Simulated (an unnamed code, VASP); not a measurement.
## NbC: VASP beside the unnamed code

Contents of INCAR:

```
PREC = Accurate ; ENCUT = 600
EDIFF = 1E-6 ; ISMEAR = 0
SIGMA = 0.1 ; LREAL = F
LASPH = T ; NELM = 120
ALGO = Normal ; ISIF = 2
LWAVE = F ; LCHARG = F
GGA = PE ; NBANDS = 16
GGA_COMPAT = F
```

The input KPOINTS:

```
regular mesh
0
Gamma
  10 10 10
```

POSCAR

```
NbC
1.0
    0.0000000000      2.2540454612      2.2540454612
    2.2540454612      0.0000000000      2.2540454612
    2.2540454612      2.2540454612      0.0000000000
Nb C
1 1
Direct
    0.0000000000      0.0000000000      0.0000000000
    0.5000000000      0.5000000000      0.5000000000
```

Input for the unnamed code:

```yaml
crystal:
  lattice:
    - [0.0, 2.2540454612, 2.2540454612]
    - [2.2540454612, 0.0, 2.2540454612]
    - [2.2540454612, 2.2540454612, 0.0]
  atoms:
    - { symbol: Nb, position: [0.0, 0.0, 0.0] }
    - { symbol: C, position: [0.5, 0.5, 0.5] }
basis:
  ecutwfc: 420
kpoints:
  mp_grid: { grid: [10, 10, 10] }
hamiltonian:
  xc: pbe
scf:
  occupations: { method: gaussian, width: 0.1 }
  eigensolver: { mixed_precision: false }
  max_iter: 88
output:
  forces: true
  stress: true
  eigenvalues: true
```

Alike in both runs: task single point; functional PBE; k mesh 10 × 10 × 10; occupations gaussian, width 0.1 eV; no spin polarisation.

|  | VASP | unnamed code |
| --- | --- | --- |
| version | VASP 6.6.1 | unnamed code |
| potentials or method | VASP PAW PBE potentials, release 64 (Nb_sv, C) | scalar-relativistic, plane waves, PAW |
| plane-wave cutoff (eV) | 600 | 420 |
| valence electrons in the cell | 17 | 17 |

VASP gave:

| Item | Value |
| --- | --- |
| gap on the k mesh at the Fermi level (eV) | none |
| pressure (GPa) | -5.2 |

Question: Estimate the unnamed code's values.

Answer: gap on the k mesh at the Fermi level (eV): none; pressure (GPa): -4.6.

A gap of «none» marks a metal or a gap that the smearing closes.

Cost of the runs:

- unnamed code: 2.5 s of wall time on 1 thread (processor not recorded), started by `dft run input.yaml --threads 1 --pin off --max-ram 1331MiB --backend cpu --events-out ev --progress --plain --runs-dir out`.

Each time is that of a single run on a host shared with other jobs, which can slow it. A run may also have computed things that aren't shown. The unnamed code was a development build.
